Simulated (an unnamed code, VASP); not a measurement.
# Fe in VASP and in the unnamed code

File INCAR:

```
SYSTEM = Fe
PREC = Accurate
ENCUT = 600
EDIFF = 1E-6
ISMEAR = -1
SIGMA = 0.05
LREAL = .FALSE.
LASPH = .TRUE.
NELM = 150
ALGO = Normal
ISIF = 3
LWAVE = .FALSE.
LCHARG = .FALSE.
ISPIN = 2
MAGMOM = 2.5
LORBIT = 11
LMAXMIX = 4
GGA = CA
IBRION = 2
NSW = 80
EDIFFG = -0.01
```

KPOINTS

```
Automatic mesh
0
G
  13 13 13
  0 0 0
```

POSCAR

```
Fe
1.0
    2.3342634294      0.0000000000      0.0000000000
    0.0000000000      2.3342634294      0.0000000000
    0.0000000000      0.0000000000      2.3342634294
Fe
1
Direct
    0.0000000000      0.0000000000      0.0000000000
```

Input for the unnamed code:

```yaml
crystal:
  lattice:
    - [2.3342634294, 0.0, 0.0]
    - [0.0, 2.3342634294, 0.0]
    - [0.0, 0.0, 2.3342634294]
  atoms:
    - { symbol: Fe, position: [0.0, 0.0, 0.0], spin: 2.5 }
hamiltonian:
  xc: lda
  pseudopotentials:
    kind: paw
    paw:
      Fe: "pseudopotentials/Fe.paw"
basis:
  ecutwfc: 420
  fft_grid_basis: typed
kpoints:
  mp_grid: { grid: [13, 13, 13], shift: [0, 0, 0] }
magnetization:
  spin_polarized: true
scf:
  occupations: { method: fermi_dirac, width: 0.05 }
relax:
  max_steps: 60
  f_tol: 0.01
  cell: {}
output:
  write_density: true
  write_potential: true
  elf: true
  volumetric_format: npy
```

Alike in both runs: task relaxation of cell and atoms; functional LDA; k mesh 13 × 13 × 13; occupations fermi-dirac, width 0.05 eV; collinear spin.

|  | VASP | unnamed code |
| --- | --- | --- |
| version | VASP 6.6.1 | unnamed code |
| potentials or method | VASP PAW LDA potentials, release 64 (Fe), cutoff 600 eV | plane waves (420 eV) with PAW, scalar-relativistic |
| valence electrons in the cell | 8 | 16 |

|  | VASP | unnamed code | unnamed code less VASP |
| --- | --- | --- | --- |
| net moment per atom (μB) | 1.69 | 2.07 | +0.378 |
| size of the moment on the site where the two differ most (μB) | 1.66 | 2.01 | +0.348 |
| relaxed volume (Å³/atom) | 11.46 | 11.85 | +0.385 |
| relaxed cell length with the largest relative difference (Å) | 2.255 | 2.280 | +0.0250 |

The net moments are unlike, so the other rows may belong to different states. LDA's correlation is that of Perdew and Zunger in VASP and of Perdew and Wang (1992) in the unnamed code. Site moments also hang on the region over which each program counts them. VASP's potentials hold 8 valence electrons a cell and the unnamed code's 16, so a difference there can come from the potentials and not from the codes.

How long it took:

- unnamed code: 8.8 s of wall time on 2 threads of an Arm Neoverse V2.

Each time is that of a single run on a shared host, so it is rough. The unnamed code's time covers its whole relaxation, of 8 steps. The unnamed code was a development build. These times show the scale of the cost.
